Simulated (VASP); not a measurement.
# Ge (I4_1/amd) in VASP: settings compared

Ge is run at these levels: PBEsol, PBE, LDA; tasks: single point, relaxation of cell and atoms.

Everything below comes from runs of VASP 6.6.1. Logs are shortened: lines on timing, memory, paths and dates and some standing lists are left out, and cuts for length are marked.

### Step 1. The cell of the first run

It takes space group I4_1/amd (No. 141, tetragonal). The conventional cell has a = 5.140 Å, b = 5.140 Å, c = 2.783 Å, α = 90.00°, β = 90.00°, γ = 90.00°. Within 3.5 Å of Ge (site symmetry -4m2) lie 10 Ge at 2.66 to 3.31 Å.

### Step 2. Single point, PBEsol

File INCAR:

```
PREC = Accurate ; ENCUT = 520
EDIFF = 1E-7 ; ISMEAR = -1
SIGMA = 0.05 ; LREAL = False
LASPH = True ; NELM = 60
ALGO = Normal ; ISIF = 2
LWAVE = False ; LCHARG = True
GGA = PS ; LELF = True
LVHAR = True ; NBANDS = 21
```

File KPOINTS:

```
Automatic mesh
0
Gamma
  11 11 11
```

File POSCAR:

```
Ge
1.0
   -2.5700140145      2.5700140145      1.3912957965
    2.5700140145     -2.5700140145      1.3912957965
    2.5700140145      2.5700140145     -1.3912957965
Ge
2
Direct
    0.5000000000      0.5000000000      0.0000000000
    0.2500000000      0.7500000000      0.5000000000
```

Potentials or basis: VASP PAW PBE potentials, release 64 (Ge_d).

The run is started by

```bash
$ cat potpaw_PBE.64/Ge_d/POTCAR > POTCAR
$ mpirun -np 1 vasp_std > vasp.out
```

OUTCAR:

```text
PREC = Accurate
   ENCUT = 520
   EDIFF = 1E-7
   ISMEAR = -1
   LREAL = False
   LASPH = True
   NELM = 60
   ISIF = 2
   GGA = PS

 ion  position               nearest neighbor table
   1  0.500  0.500  0.000-   2 2.66   2 2.66   2 2.66   2 2.66
   2  0.250  0.750  0.500-   1 2.66   1 2.66   1 2.66   1 2.66

  LATTYP: Found a body centered tetragonal cell.
 ALAT       =     5.1400280290
 C/A-ratio  =     0.5413572800

  Lattice vectors:

 A1 = (  -2.5700140145,   2.5700140145,   1.3912957965)
 A2 = (   2.5700140145,  -2.5700140145,   1.3912957965)
 A3 = (   2.5700140145,   2.5700140145,  -1.3912957965)

Analysis of symmetry for initial positions (statically):
=====================================================================
 Subroutine PRICEL returns:
 Original cell was already a primitive cell.

 Routine SETGRP: Setting up the symmetry group for a
 body centered tetragonal supercell.

 Subroutine GETGRP returns: Found 16 space group operations
 (whereof  8 operations were pure point group operations)
 out of a pool of 16 trial point group operations.

The static configuration has the point symmetry D_2d.
 The point group associated with its full space group is D_4h.

Analysis of symmetry for dynamics (positions and initial velocities):
=====================================================================
 Subroutine PRICEL returns:
 Original cell was already a primitive cell.

 Routine SETGRP: Setting up the symmetry group for a
 body centered tetragonal supercell.

 Subroutine GETGRP returns: Found 16 space group operations
 (whereof  8 operations were pure point group operations)
 out of a pool of 16 trial point group operations.

The dynamic configuration has the point symmetry D_2d.
 The point group associated with its full space group is D_4h.

 Subroutine INISYM returns: Found 16 space group operations
 (whereof  8 operations are pure point group operations),
 and found     1 'primitive' translations

----------------------------------------------------------------------------------------

                                     Primitive cell

  volume of cell :      36.7579

  direct lattice vectors                    reciprocal lattice vectors
    -2.570014014  2.570014014  1.391295796     0.000000000  0.194551468  0.359377209
     2.570014014 -2.570014014  1.391295796     0.194551468  0.000000000  0.359377209
     2.570014014  2.570014014 -1.391295796     0.194551468  0.194551468  0.000000000

  length of vectors
     3.891741007  3.891741007  3.891741007     0.408659090  0.408659090  0.275137325

  position of ions in fractional coordinates (direct lattice)
     0.500000000  0.500000000  0.000000000
     0.250000000  0.750000000  0.500000000

  ion indices of the primitive-cell ions
   primitive index   ion index
                 1           1
                 2           2

----------------------------------------------------------------------------------------

 KPOINTS: Automatic mesh

Automatic generation of k-mesh.
 Grid dimensions read from file:
 generate k-points for:   11   11   11

 Generating k-lattice:

  Cartesian coordinates                     Fractional coordinates (reciprocal lattice)
     0.000000000  0.017686497  0.032670655     0.090909091  0.000000000  0.000000000
     0.017686497  0.000000000  0.032670655     0.000000000  0.090909091  0.000000000
     0.017686497  0.017686497  0.000000000     0.000000000  0.000000000  0.090909091

  Length of vectors
     0.037150826  0.037150826  0.025012484

  Shift w.r.t. Gamma in fractional coordinates (k-lattice)
     0.000000000  0.000000000  0.000000000

 Subroutine IBZKPT returns following result:
 ===========================================

 Found    126 irreducible k-points:

 Following reciprocal coordinates:
            Coordinates               Weight
  0.000000  0.000000  0.000000      1.000000
  0.090909  0.000000 -0.000000      8.000000
  0.181818  0.000000 -0.000000      8.000000
  0.272727 -0.000000  0.000000      8.000000
  0.363636  0.000000 -0.000000      8.000000
  0.454545  0.000000 -0.000000      8.000000
[... 16 lines left out ...]
 -0.272727  0.181818 -0.000000     16.000000
 -0.181818  0.181818  0.000000      4.000000
 [... further k-points ...]
   k-points           NKPTS =    126   k-points in BZ     NKDIM =    126   number of bands    NBANDS=     21
   number of dos      NEDOS =    301   number of ions     NIONS =      2
   total plane-waves  NPLWV =  27000
   dimension x,y,z NGX =    30 NGY =   30 NGZ =   30
   dimension x,y,z NGXF=    60 NGYF=   60 NGZF=   60
   ions per type =               2
   NGX,Y,Z   is equivalent  to a cutoff of  12.82, 12.82, 12.82 a.u.
   NGXF,Y,Z  is equivalent  to a cutoff of  25.63, 25.63, 25.63 a.u.
 SYSTEM =  unknown system
   PREC   = accura    normal or accurate (medium, high low for compatibility)
   ISTART =      0    job   : 0-new  1-cont  2-samecut
   ICHARG =      2    charge: 1-file 2-atom 10-const
[... 37 lines left out ...]
 non-spin polarized calculation
  energy-cutoff  :      520.00
  volume of cell :       36.76
 maximum number of plane-waves:      1008
 NGX is ok and might be reduce to    30

 number of electron      28.0000024 magnetization

 Free energy of the ion-electron system (eV)
  ---------------------------------------------------
  ext. energy  EPLUGINS =         0.00000000
  ---------------------------------------------------
  free energy    TOTEN  =        -9.54174981 eV

  energy without entropy =       -9.53356810  energy(sigma->0) =       -9.53765896

 E-fermi :   6.7705     XC(G=0): -11.5093

 val. band max:        6.7315954329   @ k =  -0.1818  -0.1818   0.0909
 cond. band min:       6.7739790520   @ k =   0.4545   0.2727   0.0909
 fundamental gap:      0.0423836192
 Fermi energy:         6.7704654124

 k-point     1 :       0.0000    0.0000    0.0000
  band No.  band energies     occupation
      1     -17.9321      2.00000
      2     -17.8884      2.00000
      3     -17.8557      2.00000
      4     -17.8552      2.00000
      5     -17.7444      2.00000
      6     -17.7444      2.00000
[... 13 lines left out ...]
     20      18.3202      0.00000
     21      19.3108      0.00000

 k-point     2 :       0.0909    0.0000   -0.0000
  band No.  band energies     occupation
      1     -17.9289      2.00000
      2     -17.8769      2.00000
      3     -17.8508      2.00000
      4     -17.8417      2.00000
      5     -17.7535      2.00000
      6     -17.7520      2.00000
[... 13 lines left out ...]
     20      18.2398      0.00000
     21      18.8819      0.00000

 k-point     3 :       0.1818    0.0000   -0.0000
  band No.  band energies     occupation
      1     -17.9188      2.00000
      2     -17.8484      2.00000
      3     -17.8391      2.00000
      4     -17.8112      2.00000
      5     -17.7718      2.00000
      6     -17.7584      2.00000
[... 13 lines left out ...]
     20      16.6174      0.00000
     21      17.4335      0.00000

 k-point     4 :       0.2727   -0.0000    0.0000
  band No.  band energies     occupation
      1     -17.9052      2.00000
      2     -17.8259      2.00000
      3     -17.8240      2.00000
      4     -17.8004      2.00000
      5     -17.7898      2.00000
      6     -17.7589      2.00000
[... 13 lines left out ...]
     20      15.3294      0.00000
     21      17.6978      0.00000

 k-point     5 :       0.3636    0.0000   -0.0000
  band No.  band energies     occupation
      1     -17.8938      2.00000
      2     -17.8271      2.00000
      3     -17.8212      2.00000
      4     -17.8120      2.00000
      5     -17.7898      2.00000
      6     -17.7714      2.00000
[... 13 lines left out ...]
     20      15.5956      0.00000
     21      18.7786      0.00000
[... 382 lines left out ...]
     20      17.2284      0.00000
     21      17.8246      0.00000

 k-point    22 :      -0.3636    0.1818    0.0000
  band No.  band energies     occupation
      1     -17.8915      2.00000
      2     -17.8555      2.00000
      3     -17.8356      2.00000
      4     -17.8129      2.00000
      5     -17.7749      2.00000
      6     -17.7532      2.00000
[... 13 lines left out ...]
     20      17.4830      0.00000
     21      18.6941      0.00000

 k-point    23 :      -0.2727    0.1818   -0.0000
  band No.  band energies     occupation
      1     -17.9040      2.00000
      2     -17.8810      2.00000
      3     -17.8568      2.00000
      4     -17.8282      2.00000
      5     -17.7611      2.00000
      6     -17.7404      2.00000
[... 13 lines left out ...]
     20      19.2045      0.00000
     21      19.8345      0.00000

 k-point    24 :      -0.1818    0.1818    0.0000
  band No.  band energies     occupation
      1     -17.9143      2.00000
      2     -17.8912      2.00000
      3     -17.8651      2.00000
      4     -17.8392      2.00000
      5     -17.7527      2.00000
      6     -17.7365      2.00000
[... 13 lines left out ...]
     20      19.0466      0.00000
     21      19.4738      0.00000

 [... further k-points ...]

------------------------ aborting loop because EDIFF is reached ----------------------------------------

  FORCE on cell =-STRESS in cart. coord.  units (eV):
  Direction    XX          YY          ZZ          XY          YZ          ZX
  --------------------------------------------------------------------------------------
  -------------------------------------------------------------------------------------
  Total        0.0074075      0.0074075      0.0030878      0.0000000      0.0000000      0.0000000
  in kB        0.3228716      0.3228716      0.1345895      0.0000000      0.0000000      0.0000000
  external PRESSURE =       0.2601109 kB  Pullay stress =       0.0000000 kB

 VOLUME and BASIS-vectors are now :
 -----------------------------------------------------------------------------
  energy-cutoff  :      520.00
  volume of cell :       36.76
      direct lattice vectors                 reciprocal lattice vectors
    -2.570014014  2.570014014  1.391295796     0.000000000  0.194551468  0.359377209
     2.570014014 -2.570014014  1.391295796     0.194551468  0.000000000  0.359377209
     2.570014014  2.570014014 -1.391295796     0.194551468  0.194551468  0.000000000

 POSITION                                       TOTAL-FORCE (eV/Angst)
 -----------------------------------------------------------------------------------
      0.00000      0.00000      1.39130        -0.000000      0.000000     -0.000000
      2.57001      0.00000      0.69565         0.000000     -0.000000      0.000000
 -----------------------------------------------------------------------------------
    total drift:                                0.000000     -0.000000      0.000000

  FREE ENERGIE OF THE ION-ELECTRON SYSTEM (eV)
  ---------------------------------------------------
  free  energy   TOTEN  =        -9.5417498147 eV

  energy  without entropy=       -9.5335681038  energy(sigma->0) =       -9.53765896
```

It took 39 s on 1 thread of Intel Xeon 6975P-C (Granite Rapids), shared host; peak memory 0.21 GiB.

Results:

| Item | Value |
| --- | --- |
| Free energy | -9.5417 eV |
| Pressure | 0.0 GPa |
| Band gap on the k mesh | zero (bands 14 and 15 overlap by 4.74 eV) |

Levels at points of the mesh, in eV from the Fermi level:
```
           k point  band 11  band 12  band 13  band 14  band 15  band 16  band 17  band 18
(0.00, 0.00, 0.00)   -13.41    -4.10    -2.40    -2.40     3.19     7.59     7.59     8.24
```

Caveat: the PAW data sets were made with another functional, which shifts forces and pressure a little.

### Step 3. Single point, PBE

This run uses another cell than the first one, of 18.52 Å³/atom.

File INCAR:

```
PREC = Accurate
ENCUT = 520
EDIFF = 1E-6
ISMEAR = 0
SIGMA = 0.011
LREAL = F
LASPH = T
NELM = 60
ALGO = Normal
ISIF = 2
LWAVE = F
LCHARG = T
GGA = PE
LELF = T
LVHAR = T
NBANDS = 21
```

File KPOINTS:

```
regular mesh
0
Gamma
  11 11 11
```

File POSCAR:

```
Ge
1.0
   -2.5744897190      2.5744897190      1.3974126432
    2.5744897190     -2.5744897190      1.3974126432
    2.5744897190      2.5744897190     -1.3974126432
Ge
2
Direct
    0.5000000000      0.5000000000      0.0000000000
    0.2500000000      0.7500000000      0.5000000000
```

Potentials or basis: VASP PAW PBE potentials, release 64 (Ge_d).

The run is started by

```bash
$ cat potpaw_PBE.64/Ge_d/POTCAR > POTCAR
$ mpirun -np 1 vasp_std > vasp.out
```

Wall time 36 s (1 thread of Intel Xeon 6975P-C (Granite Rapids), shared host); peak memory 0.22 GiB.

The run converged. Its results:

```
Free energy            : -8.5598 eV
Pressure               : 3.1 GPa
Band gap on the k mesh : zero (bands 14 and 15 overlap by 4.71 eV)
```

Stress tensor (GPa, compression positive):
```
2.93 0.00 0.00
0.00 2.93 0.00
0.00 0.00 3.55
```

Levels at points of the mesh, in eV from the Fermi level:
```csv
k point,band 10,band 11,band 12,band 13,band 14,band 15,band 16,band 17,band 18,band 19
"(0.00, 0.00, 0.00)",-24.49,-13.36,-4.11,-2.39,-2.39,3.24,7.55,7.55,8.11,8.32
```

Caveat: the cell stands under pressure.

### Step 4. Single point, LDA

This run uses another cell than the first one, of 18.52 Å³/atom.

File INCAR:

```
ALGO     = Normal         # electronic algorithm
EDIFF    = 1E-6           # SCF threshold, eV
ENCUT    = 520            # plane-wave cutoff, eV
GGA      = CA             # functional
ISIF     = 2              # what is computed and relaxed
ISMEAR   = -1             # smearing method
LASPH    = T              # aspherical terms in the spheres
LCHARG   = F              # write CHGCAR
LREAL    = F              # projectors in reciprocal space
LWAVE    = F              # write WAVECAR
NBANDS   = 21             # bands
NELM     = 80             # most SCF steps
PREC     = Accurate       # precision mode
SIGMA    = 0.05           # smearing width, eV
```

File KPOINTS:

```
k-points
0
Gamma
  11 11 11
```

POSCAR is that of step 3.

Potentials or basis: VASP PAW LDA potentials, release 64 (Ge_d).

The run is started by

```bash
$ cat potpaw_LDA.64/Ge_d/POTCAR > POTCAR
$ mpirun -np 1 vasp_std > vasp.out
```

It took 33 s on 1 thread of Intel Xeon 6975P-C (Granite Rapids), shared host; peak memory 0.2 GiB.

It converged, with:

```yaml
Free_energy: -10.0245 eV
Pressure: -2.4 GPa
Band_gap_on_the_k_mesh: zero (bands 14 and 15 overlap by 4.64 eV)
```

Stress tensor (GPa, compression positive):
```
-2.35  0.00  0.00
 0.00 -2.35  0.00
 0.00  0.00 -2.62
```

Levels at points of the mesh, in eV from the Fermi level:
| k point | band 11 | band 12 | band 13 | band 14 | band 15 | band 16 | band 17 | band 18 |
| --- | --- | --- | --- | --- | --- | --- | --- | --- |
| (0.00, 0.00, 0.00) | -13.31 | -4.16 | -2.34 | -2.34 | 3.36 | 7.51 | 7.51 | 8.06 |

### Step 5. Single point, PBE

This run uses another cell than the first one, of 19.33 Å³/atom.

File INCAR:

```
ALGO = Normal ; EDIFF = 1E-7
ENCUT = 520 ; GGA = PE
ISIF = 2 ; ISMEAR = -1
LASPH = T ; LCHARG = F
LREAL = F ; LWAVE = F
NBANDS = 21 ; NELM = 100
PREC = Accurate ; SIGMA = 0.05
```

KPOINTS is that of step 4.

File POSCAR:

```
Ge
1.0
   -2.6148954625      2.6148954625      1.4133070930
    2.6148954625     -2.6148954625      1.4133070930
    2.6148954625      2.6148954625     -1.4133070930
Ge
2
Direct
    0.5000000000      0.5000000000      0.0000000000
    0.2500000000      0.7500000000      0.5000000000
```

Potentials or basis: VASP PAW PBE potentials, release 64 (Ge_d).

The run is started by

```bash
$ cat potpaw_PBE.64/Ge_d/POTCAR > POTCAR
$ mpirun -np 1 vasp_std > vasp.out
```

Run time: 41 s. Hardware: 1 thread of Intel Xeon 6975P-C (Granite Rapids), shared host; peak memory 0.22 GiB.

It converged, with:

```
Free energy            : -8.5811 eV
Pressure               : 0.0 GPa
Band gap on the k mesh : zero (bands 14 and 15 overlap by 4.38 eV)
```

Levels at points of the mesh, in eV from the Fermi level:
```csv
k point,band 12,band 13,band 14,band 15,band 16,band 17
"(0.00, 0.00, 0.00)",-4.26,-2.24,-2.24,3.36,7.28,7.28
```

### Step 6. Relaxation of cell and atoms, PBE

This run uses another cell than the first one, of 18.52 Å³/atom.

File INCAR:

```
SYSTEM = Ge
ALGO = Normal ; EDIFF = 1E-7
EDIFFG = -0.01 ; ENCUT = 600
GGA = PE ; IBRION = 2
ISIF = 3 ; ISMEAR = -1
LASPH = .True. ; LCHARG = .False.
LREAL = .False. ; LWAVE = .False.
NELM = 60 ; NSW = 60
PREC = Accurate ; SIGMA = 0.05
```

File KPOINTS:

```
k-points
0
Gamma
  11 11 11
  0 0 0
```

File POSCAR:

```
Ge
1.0
   -2.5744897190      2.5744897190      1.3974126432
    2.5744897190     -2.5744897190      1.3974126432
    2.5744897190      2.5744897190     -1.3974126432
Ge
2
Direct
    0.5000000000      0.5000000000      0.0000000000
    0.2500000000      0.7500000000      0.5000000000
```

Potentials or basis: VASP PAW PBE potentials, release 64 (Ge_d).

The run is started by

```bash
$ cat potpaw_PBE.64/Ge_d/POTCAR > POTCAR
$ mpirun -np 1 vasp_std > vasp.out
```

Run time: 2 min. Hardware: 1 thread of Intel Xeon 6975P-C (Granite Rapids), shared host; peak memory 0.24 GiB.

Results (log left out):

```yaml
Free_energy: -8.5811 eV
Relaxed_volume: 19.33 Å³/atom
Relaxed_cell: a = 3.959 Å, b = 3.959 Å, c = 3.959 Å, α = 97.32°, β = 97.32°, γ = 138.16°
Space_group_after_relaxing_to_0.1_Å: I4_1/amd (No. 141)
Energy_gained_by_relaxing: 8.1 meV/atom
Ionic_steps: 7
Pressure_after_relaxing: 0.1 GPa
Band_gap_on_the_k_mesh: zero (bands 14 and 15 overlap by 4.38 eV)
```

The path:
```tsv
step	energy change (eV)	largest force (eV/Å)	pressure (GPa)	volume (Å³)
1	0.0000	0.0000	3.26	37.05
2	-0.0152	0.0000	-0.73	39.11
3	-0.0161	0.0000	-0.07	38.69
4	-0.0161	0.0000	0.06	38.65
5	-0.0162	0.0000	0.09	38.65
6	-0.0162	0.0000	0.09	38.66
7	-0.0162	0.0000	0.07	38.66
```

Final structure:
```
Ge
1.0
    -2.61481    2.61481    1.41345
     2.61481   -2.61481    1.41345
     2.61481    2.61481   -1.41345
Ge
2
Cartesian
  2.6148 2.6148 0.0000
  2.6148 0.0000 0.7067
```

Levels at points of the mesh, in eV from the Fermi level:
```
           k point  band 11  band 12  band 13  band 14  band 15  band 16  band 17  band 18
(0.00, 0.00, 0.00)   -12.95    -4.26    -2.24    -2.24     3.36     7.28     7.28     7.90
```

### Step 7. Overview

```csv
task,level,potentials or basis,cell,cutoff (eV),smearing,gap on the mesh (eV),pressure (GPa)
single point,PBEsol,"VASP PAW PBE potentials, release 64 (Ge_d)","a = 3.892 Å, angles 97.3, 97.3, 138.1°, 2 atoms",520,fermi-dirac 0.05 eV,none,0.0
single point,PBE,"VASP PAW PBE potentials, release 64 (Ge_d)","a = 3.900 Å, angles 97.4, 97.4, 138.0°, 2 atoms",520,gaussian 0.011 eV,none,3.1
single point,LDA,"VASP PAW LDA potentials, release 64 (Ge_d)","a = 3.900 Å, angles 97.4, 97.4, 138.0°, 2 atoms",520,fermi-dirac 0.05 eV,none,-2.4
single point,PBE,"VASP PAW PBE potentials, release 64 (Ge_d)","a = 3.959 Å, angles 97.3, 97.3, 138.2°, 2 atoms",520,fermi-dirac 0.05 eV,none,0.0
relaxation of cell and atoms,PBE,"VASP PAW PBE potentials, release 64 (Ge_d)","relaxed from a = 3.900 Å, angles 97.4, 97.4, 138.0°, 2 atoms",600,fermi-dirac 0.05 eV,none,0.1
```

Alike in all rows: no spin polarisation; k mesh 11 × 11 × 11.

Caveats: the PAW data sets were made with another functional, which shifts forces and pressure a little (at least some runs); the cell stands under pressure (at least some runs).

Total energies depend on the potentials used, so only differences within one code and one set of settings carry meaning.

The gap in the log of VASP goes by the Fermi energy; the results here count the filled bands.